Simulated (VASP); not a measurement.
# HfN in VASP: a series of runs

Runs on HfN. Level: r2SCAN. Tasks: single point.

Program: VASP 6.6.1. These are calculated values, not measurements. Logs are shortened: lines on timing, memory, paths and dates and some standing lists are left out, and cuts for length are marked.

**1. The cell of the first run**

The typed cell holds 2 atoms: a = 3.459 Å, b = 3.459 Å, c = 3.459 Å, α = 60.00°, β = 60.00°, γ = 60.00°.

**2. Single point, r2SCAN (atoms moved at random)**

POSCAR reads:

```
HfN
1.0
    0.0000000000      2.4458088209      2.4458088209
    2.4458088209      0.0000000000      2.4458088209
    2.4458088209      2.4458088209      0.0000000000
Hf N
1 1
Direct
    0.0032004857     -0.0010211988     -0.0019618167
    0.7467995143      0.7510211988      0.7519618167
```

INCAR.step1 reads:

```
SYSTEM = HfN
ALGO = Normal
EDIFF = 1E-4
ENCUT = 520
GGA = PE
ISMEAR = 0
LASPH = .TRUE.
LCHARG = .FALSE.
LREAL = .FALSE.
LWAVE = .TRUE.
NBANDS = 14
NELM = 60
PREC = Accurate
SIGMA = 0.15
```

INCAR.step2 reads:

```
SYSTEM = HfN
ALGO = Normal
EDIFF = 1E-7
ENCUT = 520
ISIF = 2
ISMEAR = 0
ISTART = 1
LASPH = .TRUE.
LCHARG = .FALSE.
LMIXTAU = .TRUE.
LREAL = .FALSE.
LWAVE = .FALSE.
METAGGA = R2SCAN
NBANDS = 14
NELM = 60
PREC = Accurate
SIGMA = 0.15
```

KPOINTS reads:

```
k-points
0
G
  12 12 12
  0 0 0
```

Potentials or basis: VASP PAW PBE potentials, release 64 (Hf_pv, N).

Started as:

```
$ cat potpaw_PBE.64/Hf_pv/POTCAR potpaw_PBE.64/N/POTCAR > POTCAR
$ cp INCAR.step1 INCAR
$ mpirun -np 1 vasp_std > vasp.out
$ cp INCAR.step2 INCAR
$ mpirun -np 1 vasp_std > vasp.out
```

OUTCAR:

```text
SYSTEM = HfN
   EDIFF = 1E-7
   ENCUT = 520
   ISIF = 2
   ISMEAR = 0
   ISTART = 1
   LASPH = .TRUE.
   LREAL = .FALSE.
   METAGGA = R2SCAN
   NELM = 60
   PREC = Accurate

 ion  position               nearest neighbor table
   1  0.003  0.999  0.998-   2 2.10   2 2.12   2 2.12   2 2.13
   2  0.747  0.751  0.752-   1 2.10   1 2.12   1 2.12   1 2.13

  LATTYP: Found a face centered cubic cell.
 ALAT       =     4.8916176418

  Lattice vectors:

 A1 = (   0.0000000000,   2.4458088209,   2.4458088209)
 A2 = (   2.4458088209,   0.0000000000,   2.4458088209)
 A3 = (   2.4458088209,   2.4458088209,   0.0000000000)

Analysis of symmetry for initial positions (statically):
=====================================================================
 Subroutine PRICEL returns:
 Original cell was already a primitive cell.

 Routine SETGRP: Setting up the symmetry group for a
 face centered cubic supercell.

 Subroutine GETGRP returns: Found  1 space group operations
 (whereof  1 operations were pure point group operations)
 out of a pool of 48 trial point group operations.

The static configuration has the point symmetry C_1 .

Analysis of symmetry for dynamics (positions and initial velocities):
=====================================================================
 Subroutine PRICEL returns:
 Original cell was already a primitive cell.

 Routine SETGRP: Setting up the symmetry group for a
 face centered cubic supercell.

 Subroutine GETGRP returns: Found  1 space group operations
 (whereof  1 operations were pure point group operations)
 out of a pool of 48 trial point group operations.

The dynamic configuration has the point symmetry C_1 .

 Subroutine INISYM returns: Found  1 space group operations
 (whereof  1 operations are pure point group operations),
 and found     1 'primitive' translations

----------------------------------------------------------------------------------------

                                     Primitive cell

  volume of cell :      29.2616

  direct lattice vectors                    reciprocal lattice vectors
     0.000000000  2.445808821  2.445808821    -0.204431350  0.204431350  0.204431350
     2.445808821  0.000000000  2.445808821     0.204431350 -0.204431350  0.204431350
     2.445808821  2.445808821  0.000000000     0.204431350  0.204431350 -0.204431350

  length of vectors
     3.458896005  3.458896005  3.458896005     0.354085485  0.354085485  0.354085485

  position of ions in fractional coordinates (direct lattice)
     0.003200486  0.998978801  0.998038183
     0.746799514  0.751021199  0.751961817

  ion indices of the primitive-cell ions
   primitive index   ion index
                 1           1
                 2           2

----------------------------------------------------------------------------------------

 KPOINTS: k-points

Automatic generation of k-mesh.
 Grid dimensions read from file:
 generate k-points for:   12   12   12

 Generating k-lattice:

  Cartesian coordinates                     Fractional coordinates (reciprocal lattice)
    -0.017035946  0.017035946  0.017035946     0.083333333  0.000000000  0.000000000
     0.017035946 -0.017035946  0.017035946     0.000000000  0.083333333  0.000000000
     0.017035946  0.017035946 -0.017035946     0.000000000  0.000000000  0.083333333

  Length of vectors
     0.029507124  0.029507124  0.029507124

  Shift w.r.t. Gamma in fractional coordinates (k-lattice)
     0.000000000  0.000000000  0.000000000

 Subroutine IBZKPT returns following result:
 ===========================================

 Found    868 irreducible k-points:

 Following reciprocal coordinates:
            Coordinates               Weight
  0.000000  0.000000  0.000000      1.000000
  0.083333  0.000000  0.000000      2.000000
  0.000000  0.083333  0.000000      2.000000
  0.000000  0.000000  0.083333      2.000000
  0.083333  0.083333  0.083333      2.000000
  0.166667  0.000000  0.000000      2.000000
[... 16 lines left out ...]
  0.000000  0.500000  0.000000      1.000000
  0.000000  0.000000  0.500000      1.000000
 [... further k-points ...]
   k-points           NKPTS =    868   k-points in BZ     NKDIM =    868   number of bands    NBANDS=     14
   number of dos      NEDOS =    301   number of ions     NIONS =      2
   total plane-waves  NPLWV =  21952
   dimension x,y,z NGX =    28 NGY =   28 NGZ =   28
   dimension x,y,z NGXF=    56 NGYF=   56 NGZF=   56
   ions per type =               1   1
   NGX,Y,Z   is equivalent  to a cutoff of  13.46, 13.46, 13.46 a.u.
   NGXF,Y,Z  is equivalent  to a cutoff of  26.92, 26.92, 26.92 a.u.
 SYSTEM =  HfN
   PREC   = accura    normal or accurate (medium, high low for compatibility)
   ISTART =      1    job   : 0-new  1-cont  2-samecut
   ICHARG =      0    charge: 1-file 2-atom 10-const
   ISPIN  =      1    spin polarized calculation?
   LNONCOLLINEAR =      F non collinear calculations
   LSORBIT =      F    spin-orbit coupling
   LASPH  =      T    aspherical Exc in radial PAW
   ENCUT  =  520.0 eV  38.22 Ry    6.18 a.u.   6.43  6.43  6.43*2*pi/ulx,y,z
   NELM   =     60;   NELMIN=  2; NELMDL=  0     # of ELM steps
   EDIFF  = 0.1E-06   stopping-criterion for ELM
   LREAL  =      F    real-space projection
   EDIFFG = 0.1E-05   stopping-criterion for IOM
   NSW    =      0    number of steps for IOM
   IBRION =     -1    ionic relax: 0-MD 1-quasi-New 2-CG
   NFREE  =      0    steps in history (QN), initial steepest desc. (CG)
   ISIF   =      2    stress and relaxation
   ISYM   =      2    0-nonsym 1-usesym 2-fastsym
   POTIM  = 0.5000    time-step for ionic-motion
   TEBEG  =    0.0;   TEEND  =   0.0 temperature during run
   PSTRESS=    0.0 pullay stress
   NELECT =      15.0000    total number of electrons
   NUPDOWN=      -1.0000    fix difference up-down
   EMIN   =  10.00;   EMAX   =-10.00  energy-range for DOS
   EFERMI =   0.00;   METHOD = LEGACY
   ISMEAR =     0;   SIGMA  =   0.15  broadening in eV -4-tet -1-fermi 0-gaus
   EFERMI_NEDOS =   21; number of points for ismear=-14 and -15
   IALGO  =     38    algorithm
   IMIX   =      4    mixing-type and parameters
     AMIX     =   0.40;   BMIX     =  1.00
     AMIX_MAG =   1.60;   BMIX_MAG =  1.00
  volume/ion in A,a.u.               =      14.63        98.73
  Fermi-wavevector in a.u.,A,eV,Ry     =   1.310205  2.475929 23.356283  1.716638
  Thomas-Fermi vector in A             =   2.440752
   LORBIT       =      0    0 simple, 1 ext, 2 COOP (PROOUT), +10 PAW based schemes
   METAGGA = R2SCAN    functional components
   LHFCALC =     F    Hartree Fock is set to
   AEXX    =    0.0000 exact exchange contribution
   IVDW    =     0    specifies the selected vdW correction
   LEPSILON=     F    determine dielectric tensor
   LRPA    =     F    only Hartree local field effects (RPA)
 non-spin polarized calculation
 Gauss-broadening in eV      SIGMA  =   0.15
  energy-cutoff  :      520.00
  volume of cell :       29.26
 maximum number of plane-waves:       817
 NGX is ok and might be reduce to    28

 number of electron      15.0000001 magnetization

 Free energy of the ion-electron system (eV)
  ---------------------------------------------------
  ext. energy  EPLUGINS =         0.00000000
  ---------------------------------------------------
  free energy    TOTEN  =       -57.71335195 eV

  energy without entropy =      -57.70384386  energy(sigma->0) =      -57.70859790

 E-fermi :   5.8867     XC(G=0): -12.0045

 val. band max:        5.8851443391   @ k =   0.2500   0.0000  -0.3333
 cond. band min:       5.8939206911   @ k =  -0.4167   0.3333   0.4167
 fundamental gap:      0.0087763520
 Fermi energy:         5.8866629408

 k-point     1 :       0.0000    0.0000    0.0000
  band No.  band energies     occupation
      1     -26.4483      2.00000
      2     -26.4476      2.00000
      3     -26.4475      2.00000
      4     -11.4295      2.00000
      5      -0.0315      2.00000
      6       0.0104      2.00000
      7       0.0272      2.00000
      8       5.2091      2.00000
      9       8.3539      0.00000
     10       8.3543      0.00000
     11      12.7510      0.00000
     12      12.8168      0.00000
     13      12.9869      0.00000
     14      17.1142      0.00000

 k-point     2 :       0.0833    0.0000    0.0000
  band No.  band energies     occupation
      1     -26.4850      2.00000
      2     -26.4522      2.00000
      3     -26.4521      2.00000
      4     -11.3444      2.00000
      5      -0.1835      2.00000
      6       0.0662      2.00000
      7       0.0814      2.00000
      8       5.5944      1.99414
      9       8.2242      0.00000
     10       8.2248      0.00000
     11      12.7753      0.00000
     12      12.9333      0.00000
     13      12.9920      0.00000
     14      17.1141      0.00000

 k-point     3 :       0.0000    0.0833    0.0000
  band No.  band energies     occupation
      1     -26.4837      2.00000
      2     -26.4528      2.00000
      3     -26.4520      2.00000
      4     -11.3471      2.00000
      5      -0.1450      2.00000
      6       0.0292      2.00000
      7       0.0705      2.00000
      8       5.6013      1.99287
      9       8.2320      0.00000
     10       8.2328      0.00000
     11      12.6002      0.00000
     12      12.9616      0.00000
     13      13.1347      0.00000
     14      17.1141      0.00000
[... 324 lines left out ...]
 k-point    23 :       0.0000    0.5000    0.0000
  band No.  band energies     occupation
      1     -26.9561      2.00000
      2     -26.5164      2.00000
      3     -26.5141      2.00000
      4     -10.3503      2.00000
      5      -0.2383      2.00000
      6       0.5981      2.00000
      7       0.6418      2.00000
      8       7.4864      0.00000
      9       8.8110      0.00000
     10       8.9630      0.00000
     11      10.5911      0.00000
     12      11.4295      0.00000
     13      11.4547      0.00000
     14      15.8083      0.00000

 k-point    24 :       0.0000    0.0000    0.5000
  band No.  band energies     occupation
      1     -26.9541      2.00000
      2     -26.5161      2.00000
      3     -26.5141      2.00000
      4     -10.3591      2.00000
      5      -0.2390      2.00000
      6       0.5869      2.00000
      7       0.6241      2.00000
      8       7.5177      0.00000
      9       8.8262      0.00000
     10       8.9552      0.00000
     11      10.5951      0.00000
     12      11.4655      0.00000
     13      11.4873      0.00000
     14      15.7694      0.00000

 [... further k-points ...]
[... 5 lines left out ...]
  --------------------------------------------------------------------------------------
  -------------------------------------------------------------------------------------
  Total       -0.2144981     -0.2134216     -0.2138889     -0.1098620      0.1482518     -0.0662860
  in kB      -11.7445530    -11.6856100    -11.7112003     -6.0153441      8.1173284     -3.6294007
  external PRESSURE =     -11.7137878 kB  Pullay stress =       0.0000000 kB

 VOLUME and BASIS-vectors are now :
 -----------------------------------------------------------------------------
  energy-cutoff  :      520.00
  volume of cell :       29.26
      direct lattice vectors                 reciprocal lattice vectors
     0.000000000  2.445808821  2.445808821    -0.204431350  0.204431350  0.204431350
     2.445808821  0.000000000  2.445808821     0.204431350 -0.204431350  0.204431350
     2.445808821  2.445808821  0.000000000     0.204431350  0.204431350 -0.204431350

 POSITION                                       TOTAL-FORCE (eV/Angst)
 -----------------------------------------------------------------------------------
      4.88432      2.44884      2.45114         0.158921     -0.071402     -0.117704
      3.67601      3.66568      3.66338        -0.158921      0.071402      0.117704
 -----------------------------------------------------------------------------------
    total drift:                                0.000033      0.000009     -0.000009

  FREE ENERGIE OF THE ION-ELECTRON SYSTEM (eV)
  ---------------------------------------------------
  free  energy   TOTEN  =       -57.7133519473 eV

  energy  without entropy=      -57.7038438591  energy(sigma->0) =      -57.70859790
```

It took 21 min on 1 thread of Intel Xeon Platinum 8259CL at 2.50GHz (Skylake/Cascade Lake), shared host; peak memory 0.48 GiB.

Results:

* Free energy: -57.7134 eV
* Pressure: -1.2 GPa
* Largest force: 0.210 eV/Å
* Band gap on the k mesh: zero (an odd number of electrons rules out a gap without spin polarisation)

Forces on the atoms (eV/Å):
```
Hf   0.159 -0.071 -0.118
N   -0.159  0.071  0.118
```

Stress tensor (GPa, compression positive):
```
-1.17 -0.60 -0.36
-0.60 -1.17  0.81
-0.36  0.81 -1.17
```

Caveat: the cell differs from its parent crystal (atoms moved at random); the PAW data sets were made with another functional, which shifts forces and pressure a little; spin-orbit coupling is left out, which moves the levels of the heavy elements; an odd number of electrons without spin polarisation forces a metal; a magnetic or distorted state may lie lower.

**3. Single point, r2SCAN**

POSCAR reads:

```
HfN
1.0
    0.0000000000      2.4458088209      2.4458088209
    2.4458088209      0.0000000000      2.4458088209
    2.4458088209      2.4458088209      0.0000000000
Hf N
1 1
Direct
    0.0000228834     -0.0000076394     -0.0000099675
    0.7499771166      0.7500076394      0.7500099675
```

INCAR.step1 reads:

```
SYSTEM = HfN
  ALGO = Normal
  EDIFF = 1E-4
  ENCUT = 520
  GGA = PE
  ISMEAR = 0
  LASPH = .True.
  LCHARG = .False.
  LREAL = .False.
  LWAVE = .True.
  NBANDS = 14
  NELM = 80
  PREC = Accurate
  SIGMA = 0.15
```

INCAR.step2 reads:

```
SYSTEM = HfN
  ALGO = Normal
  EDIFF = 1E-6
  ENCUT = 520
  ISIF = 2
  ISMEAR = 0
  ISTART = 1
  LASPH = .True.
  LCHARG = .True.
  LELF = .True.
  LMIXTAU = .True.
  LREAL = .False.
  LVHAR = .True.
  LWAVE = .False.
  METAGGA = R2SCAN
  NBANDS = 14
  NELM = 80
  PREC = Accurate
  SIGMA = 0.15
```

KPOINTS reads:

```
k-points
0
Gamma
  12 12 12
  0 0 0
```

Potentials or basis: VASP PAW PBE potentials, release 64 (Hf_pv, N).

Started as:

```
$ cat potpaw_PBE.64/Hf_pv/POTCAR potpaw_PBE.64/N/POTCAR > POTCAR
$ cp INCAR.step1 INCAR
$ mpirun -np 1 vasp_std > vasp.out
$ cp INCAR.step2 INCAR
$ mpirun -np 1 vasp_std > vasp.out
```

It took 3.9 min on 1 thread of Intel Xeon Platinum 8259CL at 2.50GHz (Skylake/Cascade Lake), shared host; peak memory 0.23 GiB.

It converged, with:

```yaml
Free_energy: -57.7153 eV
Pressure: -1.2 GPa
Band_gap_on_the_k_mesh: zero (an odd number of electrons rules out a gap without spin polarisation)
```

Levels at points of the mesh, in eV from the Fermi level:
```tsv
k point	band 4	band 5	band 6	band 7	band 8	band 9	band 10	band 11
(0.00, 0.00, 0.00)	-17.32	-5.89	-5.88	-5.88	-0.68	2.47	2.47	6.96
(0.50, 0.00, 0.00)	-16.23	-6.12	-5.25	-5.25	1.56	3.00	3.00	4.71
(0.00, 0.50, 0.00)	-16.23	-6.12	-5.25	-5.25	1.56	3.00	3.00	4.71
(0.50, 0.50, 0.00)	-15.86	-7.26	-3.97	-3.97	-1.30	2.49	4.36	4.89
```

Caveat: the PAW data sets were made with another functional, which shifts forces and pressure a little; spin-orbit coupling is left out, which moves the levels of the heavy elements; an odd number of electrons without spin polarisation forces a metal; a magnetic or distorted state may lie lower.

The gap in the log of VASP goes by the Fermi energy; the results here count the filled bands.